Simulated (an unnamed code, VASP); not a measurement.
**Os in VASP and in the unnamed code**

Contents of INCAR:

```
PREC     = Accurate       # precision mode
ENCUT    = 600            # plane-wave cutoff, eV
EDIFF    = 1E-6           # SCF threshold, eV
ISMEAR   = 0              # smearing method
SIGMA    = 0.1            # smearing width, eV
LREAL    = F              # projectors in reciprocal space
LASPH    = T              # aspherical terms in the spheres
NELM     = 60             # most SCF steps
ALGO     = Fast           # electronic algorithm
ISIF     = 3              # what is computed and relaxed
LWAVE    = F              # write WAVECAR
LCHARG   = F              # write CHGCAR
GGA      = PE             # functional
IBRION   = 2              # ionic algorithm
NSW      = 90             # ionic steps
EDIFFG   = -0.04          # ionic threshold
```

KPOINTS

```
Automatic mesh
0
Gamma
  6 6 4
```

Contents of POSCAR:

```
Os
1.0
    3.4265512802      0.0000000000      0.0000000000
   -1.7132756401      2.9674804561      0.0000000000
    0.0000000000      0.0000000000      5.6538096124
Os
4
Direct
    0.3333333333      0.6666666667      0.4375000000
    0.6666666667      0.3333333333      0.9375000000
    0.6666666667      0.3333333333      0.5625000000
    0.3333333333      0.6666666667      0.0625000000
```

Input for the unnamed code:

```yaml
crystal:
  lattice:
    - [3.4265512802, 0.0, 0.0]
    - [-1.7132756401, 2.9674804561, 0.0]
    - [0.0, 0.0, 5.6538096124]
  atoms:
    - { symbol: Os, position: [0.3333333333, 0.6666666667, 0.4375] }
    - { symbol: Os, position: [0.6666666667, 0.3333333333, 0.9375] }
    - { symbol: Os, position: [0.6666666667, 0.3333333333, 0.5625] }
    - { symbol: Os, position: [0.3333333333, 0.6666666667, 0.0625] }
basis:
  ecutwfc: 420
kpoints:
  mp_grid: { grid: [6, 6, 4] }
hamiltonian:
  xc: pbe
scf:
  occupations: { method: gaussian, width: 0.1 }
  lower_state_search: "off"
output:
  forces: true
  stress: true
  eigenvalues: true
relax:
  adjacent_minimum: "off"
  f_tol: 0.04
  max_steps: 70
  cell: { stress_tol: 0.4 }
```

Alike in both runs: task relaxation of cell and atoms; functional PBE; k mesh 6 × 6 × 4; occupations gaussian, width 0.1 eV; no spin polarisation.

```csv
,VASP,unnamed code
version,VASP 6.6.1,unnamed code
potentials or method,"VASP PAW PBE potentials, release 64 (Os), cutoff 600 eV","scalar-relativistic, plane waves, PAW"
valence electrons in the cell,32,64
```

|  | VASP | unnamed code | unnamed code less VASP |
| --- | --- | --- | --- |
| gap on the k mesh at the Fermi level, each at its own relaxed structure (eV) | none | none | - |
| relaxed volume (Å³/atom) | 21.36 | 21.46 | +0.101 |
| relaxed length of the cell vector where the two differ most in proportion (Å) | 3.868 | 3.876 | +0.0081 |

A gap of «none» marks a metal or a gap that the smearing closes. VASP's potentials hold 32 valence electrons a cell and the unnamed code's 64, so a difference there can come from the potentials and not from the codes.

Neither program's run includes spin-orbit coupling. Noted on VASP's run: the volume moved by over 15 %.
